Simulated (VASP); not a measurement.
# Bi4I3BrO4 (P4mm) in VASP: notebook

Runs on Bi4I3BrO4. Level: PBEsol. Tasks: single point.

Program: VASP 6.6.1. These are calculated values, not measurements. Logs are shortened: lines on timing, memory, paths and dates and some standing lists are left out, and cuts for length are marked.

## Step 1: The cell of the first run

Symmetry: P4mm, No. 99, tetragonal system. Conventional cell: a = 5.692 Å, b = 5.692 Å, c = 8.301 Å, α = 90.00°, β = 90.00°, γ = 90.00°. Bi (site symmetry 2mm) has 4 O at 2.38 Å within 3.1 Å. Bi (site symmetry 4mm) has 4 O at 2.38 Å within 3.1 Å. Bi (site symmetry 4mm) has 4 O at 2.38 Å within 3.1 Å. I (site symmetry 2mm) has 6 Bi at 3.27 to 4.16 Å and 4 O at 3.51 Å and 6 I at 3.81 to 4.02 Å and 2 Br at 3.81 Å within 4.3 Å. I (site symmetry 4mm) has 6 Bi at 3.27 to 4.16 Å and 4 O at 3.51 Å and 4 I at 3.81 Å and 4 Br at 4.02 Å within 4.3 Å. Br (site symmetry 4mm) has 6 Bi at 3.27 to 4.16 Å and 4 O at 3.51 Å and 8 I at 3.81 to 4.02 Å within 4.3 Å. O (site symmetry m) has 4 Bi at 2.38 Å and 4 O at 2.85 Å within 3.1 Å.

## Step 2: Single point, PBEsol

INCAR reads:

```
SYSTEM = Bi4I3BrO4
PREC = Accurate
ENCUT = 520
EDIFF = 1E-7
ISMEAR = 0
SIGMA = 0.1
LREAL = .FALSE.
LASPH = .TRUE.
NELM = 80
ALGO = Normal
ISIF = 2
LWAVE = .FALSE.
LCHARG = .TRUE.
GGA = PS
LELF = .TRUE.
LVHAR = .TRUE.
NBANDS = 68
```

KPOINTS reads:

```
regular mesh
0
G
  4 4 2
  0 0 0
```

POSCAR reads:

```
Bi4I3BrO4
1.0
    4.0246522600     -4.0246522600      0.0000000000
    4.0246522600      4.0246522600      0.0000000000
    0.0000000000      0.0000000000      8.3011022100
Bi I Br O
4 3 1 4
Direct
    0.7500000000      0.2500000000      0.1540000000
    0.2500000000      0.7500000000      0.1540000000
    0.2500000000      0.2500000000      0.8460000000
    0.7500000000      0.7500000000      0.8460000000
    0.7500000000      0.2500000000      0.6530000000
    0.2500000000      0.7500000000      0.6530000000
    0.2500000000      0.2500000000      0.3470000000
    0.7500000000      0.7500000000      0.3470000000
    0.0000000000      0.0000000000      0.0000000000
    0.5000000000      0.5000000000      0.0000000000
    0.0000000000      0.5000000000      0.0000000000
    0.5000000000      0.0000000000      0.0000000000
```

Potentials or basis: VASP PAW PBE potentials, release 64 (Bi_d, I, Br, O).

The run is started by

```sh
> cat potpaw_PBE.64/Bi_d/POTCAR potpaw_PBE.64/I/POTCAR potpaw_PBE.64/Br/POTCAR potpaw_PBE.64/O/POTCAR > POTCAR
> mpirun -np 1 vasp_std > vasp.out
```

OUTCAR:

```text
SYSTEM = Bi4I3BrO4
   PREC = Accurate
   ENCUT = 520
   EDIFF = 1E-7
   ISMEAR = 0
   LREAL = .FALSE.
   LASPH = .TRUE.
   NELM = 80
   ISIF = 2
   GGA = PS

 ion  position               nearest neighbor table
   1  0.750  0.250  0.154-   9 2.38  10 2.38  11 2.38  12 2.38   7 3.27   8 3.27   8 3.27   7 3.27
                             4 3.83   3 3.83   3 3.83   4 3.83
   2  0.250  0.750  0.154-   9 2.38  10 2.38  11 2.38  12 2.38   7 3.27   8 3.27   7 3.27   8 3.27
                             3 3.83   3 3.83   4 3.83   4 3.83
   3  0.250  0.250  0.846-   9 2.38  10 2.38  11 2.38  12 2.38   5 3.27   6 3.27   6 3.27   5 3.27
                             2 3.83   1 3.83   1 3.83   2 3.83
   4  0.750  0.750  0.846-   9 2.38  10 2.38  11 2.38  12 2.38   5 3.27   6 3.27   5 3.27   6 3.27
                             1 3.83   1 3.83   2 3.83   2 3.83
   5  0.750  0.250  0.653-   3 3.27   4 3.27   4 3.27   3 3.27
   6  0.250  0.750  0.653-   3 3.27   4 3.27   3 3.27   4 3.27
   7  0.250  0.250  0.347-   1 3.27   2 3.27   2 3.27   1 3.27
   8  0.750  0.750  0.347-   1 3.27   2 3.27   1 3.27   2 3.27
   9  0.000  0.000  0.000-   1 2.38   2 2.38   3 2.38   4 2.38
  10  0.500  0.500  0.000-   1 2.38   2 2.38   3 2.38   4 2.38
  11  0.000  0.500  0.000-   1 2.38   2 2.38   3 2.38   4 2.38
  12  0.500  0.000  0.000-   1 2.38   2 2.38   3 2.38   4 2.38

  LATTYP: Found a simple tetragonal cell.
 ALAT       =     5.6917178099
 C/A-ratio  =     1.4584528761

  Lattice vectors:

 A1 = (   4.0246522600,  -4.0246522600,   0.0000000000)
 A2 = (   4.0246522600,   4.0246522600,   0.0000000000)
 A3 = (   0.0000000000,   0.0000000000,   8.3011022100)

Analysis of symmetry for initial positions (statically):
=====================================================================
 Subroutine PRICEL returns:
 Original cell was already a primitive cell.

 Routine SETGRP: Setting up the symmetry group for a
 simple tetragonal supercell.

 Subroutine GETGRP returns: Found  8 space group operations
 (whereof  2 operations were pure point group operations)
 out of a pool of 16 trial point group operations.

The static configuration has the point symmetry C_1h.
 The point group associated with its full space group is C_4v.

Analysis of symmetry for dynamics (positions and initial velocities):
[... 125 lines left out ...]
   ISIF   =      2    stress and relaxation
   ISYM   =      2    0-nonsym 1-usesym 2-fastsym
   POTIM  = 0.5000    time-step for ionic-motion
   TEBEG  =    0.0;   TEEND  =   0.0 temperature during run
   PSTRESS=    0.0 pullay stress
   NELECT =     112.0000    total number of electrons
   NUPDOWN=      -1.0000    fix difference up-down
   EMIN   =  10.00;   EMAX   =-10.00  energy-range for DOS
   EFERMI =   0.00;   METHOD = LEGACY
   ISMEAR =     0;   SIGMA  =   0.10  broadening in eV -4-tet -1-fermi 0-gaus
   EFERMI_NEDOS =   21; number of points for ismear=-14 and -15
   IALGO  =     38    algorithm
   IMIX   =      4    mixing-type and parameters
     AMIX     =   0.40;   BMIX     =  1.00
     AMIX_MAG =   1.60;   BMIX_MAG =  1.00
  volume/ion in A,a.u.               =      22.41       151.23
  Fermi-wavevector in a.u.,A,eV,Ry     =   1.222569  2.310320 20.336284  1.494675
  Thomas-Fermi vector in A             =   2.357711
   LORBIT       =      0    0 simple, 1 ext, 2 COOP (PROOUT), +10 PAW based schemes
   GGA     = PS    functional components
   LHFCALC =     F    Hartree Fock is set to
   AEXX    =    0.0000 exact exchange contribution
   IVDW    =     0    specifies the selected vdW correction
   LEPSILON=     F    determine dielectric tensor
   LRPA    =     F    only Hartree local field effects (RPA)
 non-spin polarized calculation
 Gauss-broadening in eV      SIGMA  =   0.10
  energy-cutoff  :      520.00
  volume of cell :      268.92
 maximum number of plane-waves:      7281
   NGX = 21   NGY = 21   NGZ = 31

 number of electron     111.9999990 magnetization

 Free energy of the ion-electron system (eV)
  ---------------------------------------------------
  ext. energy  EPLUGINS =         0.00000000
  ---------------------------------------------------
  free energy    TOTEN  =       -57.38381281 eV

  energy without entropy =      -57.38381281  energy(sigma->0) =      -57.38381281

 E-fermi :   5.7128     XC(G=0): -10.2430

 val. band max:        5.2742187868   @ k =   0.5000   0.5000   0.5000
 cond. band min:       6.7987249351   @ k =   0.0000   0.0000   0.5000
 fundamental gap:      1.5245061482
 Fermi energy:         5.7127758144

 k-point     1 :       0.0000    0.0000    0.0000
  band No.  band energies     occupation
      1     -17.0324      2.00000
      2     -17.0324      2.00000
      3     -17.0306      2.00000
      4     -16.9341      2.00000
      5     -16.9231      2.00000
      6     -16.9231      2.00000
[... 841 lines left out ...]
     67       9.9376      0.00000
     68      10.0072      0.00000

------------------------ aborting loop because EDIFF is reached ----------------------------------------

  FORCE on cell =-STRESS in cart. coord.  units (eV):
  Direction    XX          YY          ZZ          XY          YZ          ZX
  --------------------------------------------------------------------------------------
  -------------------------------------------------------------------------------------
  Total       -3.3862182     -3.3862182     -1.2562125      0.0000000     -0.0000000      0.0000000
  in kB      -20.1745123    -20.1745123     -7.4843004      0.0000000     -0.0000000      0.0000000
  external PRESSURE =     -15.9444417 kB  Pullay stress =       0.0000000 kB

 VOLUME and BASIS-vectors are now :
 -----------------------------------------------------------------------------
  energy-cutoff  :      520.00
  volume of cell :      268.92
      direct lattice vectors                 reciprocal lattice vectors
     4.024652260 -4.024652260  0.000000000     0.124234336 -0.124234336  0.000000000
     4.024652260  4.024652260  0.000000000     0.124234336  0.124234336  0.000000000
     0.000000000  0.000000000  8.301102210     0.000000000  0.000000000  0.120465930

 POSITION                                       TOTAL-FORCE (eV/Angst)
 -----------------------------------------------------------------------------------
      4.02465     -2.01233      1.27837         0.000000     -0.000000     -1.113478
      4.02465      2.01233      1.27837        -0.000000      0.000000     -1.113478
      2.01233      0.00000      7.02273        -0.000000     -0.000000      1.150342
      6.03698      0.00000      7.02273        -0.000000     -0.000000      1.204404
      4.02465     -2.01233      5.42062         0.000000      0.000000     -0.302154
      4.02465      2.01233      5.42062         0.000000     -0.000000     -0.302154
      2.01233      0.00000      2.88048         0.000000      0.000000      0.256009
      6.03698      0.00000      2.88048         0.000000      0.000000     -0.346008
      0.00000      0.00000      0.00000        -0.065114      0.000000      0.141629
      4.02465      0.00000      0.00000         0.065114      0.000000      0.141629
      2.01233      2.01233      0.00000         0.000000      0.065114      0.141629
      2.01233     -2.01233      0.00000         0.000000     -0.065114      0.141629
 -----------------------------------------------------------------------------------
    total drift:                                0.000000     -0.000000      0.000262

  FREE ENERGIE OF THE ION-ELECTRON SYSTEM (eV)
  ---------------------------------------------------
  free  energy   TOTEN  =       -57.3838128089 eV

  energy  without entropy=      -57.3838128088  energy(sigma->0) =      -57.38381281
```

OSZICAR:

```text
N       E                     dE             d eps       ncg     rms          rms(c)
DAV:   1     0.134069141694E+04    0.13407E+04   -0.52088E+04  1632   0.178E+03
DAV:   2     0.177996550651E+03   -0.11627E+04   -0.11226E+04  1680   0.479E+02
DAV:   3    -0.468442971277E+02   -0.22484E+03   -0.21296E+03  1956   0.213E+02
DAV:   4    -0.644909957514E+02   -0.17647E+02   -0.17244E+02  1864   0.587E+01
DAV:   5    -0.653534449175E+02   -0.86245E+00   -0.85571E+00  2068   0.135E+01    0.170E+01
DAV:   6    -0.578391539428E+02    0.75143E+01   -0.31202E+01  2312   0.423E+01    0.922E+00
DAV:   7    -0.574285715727E+02    0.41058E+00   -0.62073E+00  1768   0.113E+01    0.510E+00
DAV:   8    -0.574235183377E+02    0.50532E-02   -0.15529E+00  1872   0.442E+00    0.249E+00
DAV:   9    -0.573853334529E+02    0.38185E-01   -0.75978E-02  2080   0.217E+00    0.706E-01
DAV:  10    -0.573832283010E+02    0.21052E-02   -0.30470E-02  1932   0.114E+00    0.147E-01
DAV:  11    -0.573839667761E+02   -0.73848E-03   -0.59921E-03  2140   0.326E-01    0.146E-01
DAV:  12    -0.573838272516E+02    0.13952E-03   -0.13597E-03  2172   0.173E-01    0.333E-02
DAV:  13    -0.573838238202E+02    0.34314E-05   -0.21759E-04  1944   0.857E-02    0.310E-02
DAV:  14    -0.573838131754E+02    0.10645E-04   -0.22795E-05  1932   0.301E-02    0.104E-02
DAV:  15    -0.573838130939E+02    0.81591E-07   -0.62256E-06  1748   0.984E-03    0.532E-03
DAV:  16    -0.573838128477E+02    0.24611E-06   -0.93554E-07  1756   0.366E-03    0.131E-03
DAV:  17    -0.573838128089E+02    0.38890E-07   -0.86730E-08   880   0.150E-03
   1 F= -.57383813E+02 E0= -.57383813E+02  d E =-.820297E-11
```

stdout:

```text
POSCAR found type information on POSCAR BiI BrO
 POSCAR found :  4 types and      12 ions
 scaLAPACK will be used
 -----------------------------------------------------------------------------
|                                                                             |
|                                                                             |
|     You enforced a specific xc type in the INCAR file but a different       |
|     I HOPE YOU KNOW WHAT YOU ARE DOING!                                     |
|                                                                             |
 -----------------------------------------------------------------------------

 LDA part: xc-table for (Slater+PW92), standard interpolation
 POSCAR, INCAR and KPOINTS ok, starting setup
 FFT: planning ... GRIDC
 FFT: planning ... GRID_SOFT
 FFT: planning ... GRID
 WAVECAR not read
 entering main loop
```

It took 4.2 min on 1 thread of Intel Xeon Platinum 8488C (Sapphire Rapids), shared host; peak memory 0.44 GiB.

What came out:

* Free energy: -57.3838 eV
* Pressure: -1.6 GPa
* Largest force: 1.204 eV/Å
* Band gap on the k mesh: 1.52 eV (least direct gap 1.61 eV)

Forces in eV/Å, atoms in the order of the input:
```
Bi   0.000  0.000 -1.113
Bi   0.000  0.000 -1.113
Bi   0.000  0.000  1.150
Bi   0.000  0.000  1.204
I    0.000  0.000 -0.302
I    0.000  0.000 -0.302
I    0.000  0.000  0.256
Br   0.000  0.000 -0.346
O   -0.065  0.000  0.142
O    0.065  0.000  0.142
O    0.000  0.065  0.142
O    0.000 -0.065  0.142
```

Stress tensor (GPa, compression positive):
```
-2.02  0.00  0.00
 0.00 -2.02  0.00
 0.00  0.00 -0.75
```

Caveat: the PAW data sets were made with another functional, which shifts forces and pressure a little; spin-orbit coupling is left out, which moves the levels of the heavy elements. A k mesh can miss the band edges.

(Part 1 of 2 ends here.)
